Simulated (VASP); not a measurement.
Crystal: Nd3Si2I.

```
Nd Si I
1.0
     3.93612   -4.02660    0.00000
     3.93612    4.02660    0.00000
     0.00000    0.00000    6.12715
Nd Si I
3 2 1
Direct
  0.00000 0.50000 0.00000
  0.50000 0.00000 0.00000
  0.50000 0.50000 0.00000
  0.88227 0.11773 0.00000
  0.11773 0.88227 0.00000
  0.50000 0.50000 0.50000
```

The cell was generated, and may not be a known phase.

| Quantity | Value |
| --- | --- |
| Program | VASP 6.6.1 |
| Task | relaxation of cell and atoms |
| Functional | PBE |
| Potentials or basis | VASP PAW PBE potentials, release 64 (Nd_3, Si, I), 4f in core |
| Cutoff | 500 eV |
| k mesh | 2 × 2 × 2 |
| Occupations | gaussian, width 0.15 eV |
| Spin | no spin polarisation |

At the start: pressure 28.2 GPa; volume 32.37 Å³/atom.

Where does the relaxation end?

Over 16 steps the energy falls by 1638.0 meV/atom and the volume is 47.65 Å³/atom (+47.2 %); space group Cmmm (No. 65, to 0.1 Å) before and after.

The path:
| step | energy change (eV) | largest force (eV/Å) | pressure (GPa) | volume (Å³) |
| --- | --- | --- | --- | --- |
| 1 | 0.0000 | 2.1867 | 28.25 | 194.22 |
| 2 | -6.9077 | 0.6117 | -4.05 | 387.68 |
| 3 | -9.0168 | 0.4907 | -0.34 | 290.57 |
| 4 | -9.0149 | 0.5250 | -0.74 | 295.76 |
| 5 | -9.0183 | 0.5109 | -0.57 | 293.52 |
| 6 | -9.4579 | 1.1603 | -0.31 | 288.87 |
| 7 | -9.4956 | 1.9269 | -0.06 | 287.14 |
| 8 | -9.7452 | 0.8244 | 0.08 | 283.77 |
| 9 | -9.7686 | 0.6023 | 0.68 | 279.37 |
| 10 | -9.8158 | 0.3283 | 0.29 | 281.90 |
| 11 | -9.8196 | 0.0520 | 0.43 | 280.83 |
| 12 | -9.8222 | 0.0956 | 0.37 | 281.23 |
| 13 | -9.8219 | 0.0465 | 0.39 | 281.10 |
| 14 | -9.8268 | 0.1312 | -0.05 | 286.16 |
| 15 | -9.8273 | 0.0925 | 0.05 | 284.99 |
| 16 | -9.8279 | 0.0172 | 0.00 | 285.90 |

Final structure:
```xyz
6
Lattice="5.6196 -4.0365 0.0000 5.6196 4.0365 0.0000 0.0000 0.0000 6.3019" Properties=species:S:1:pos:R:3 pbc="T T T"
Nd    2.8098    2.0182    0.0000
Nd    2.8098   -2.0182    0.0000
Nd    5.6196    0.0000    0.0000
Si    5.6196   -2.9205    0.0000
Si    5.6196    2.9205    0.0000
I     5.6196    0.0000    3.1510
```

Caveat: the k points lie up to 0.50 Å⁻¹ apart in the final cell, too coarse for converged energies and pressures of a metal; the volume moved by over 15 % at a fixed basis, so the end points are rough; the run has no spin polarisation.

Cost: the PBE cell relaxation behind this (6 atoms in its input) took 6.1 min of wall time on one MPI rank of AMD EPYC 9R45 (Zen 5). The command was `mpirun -np 1 vasp_std > vasp.out`. The host was shared with other jobs, which can slow a run.
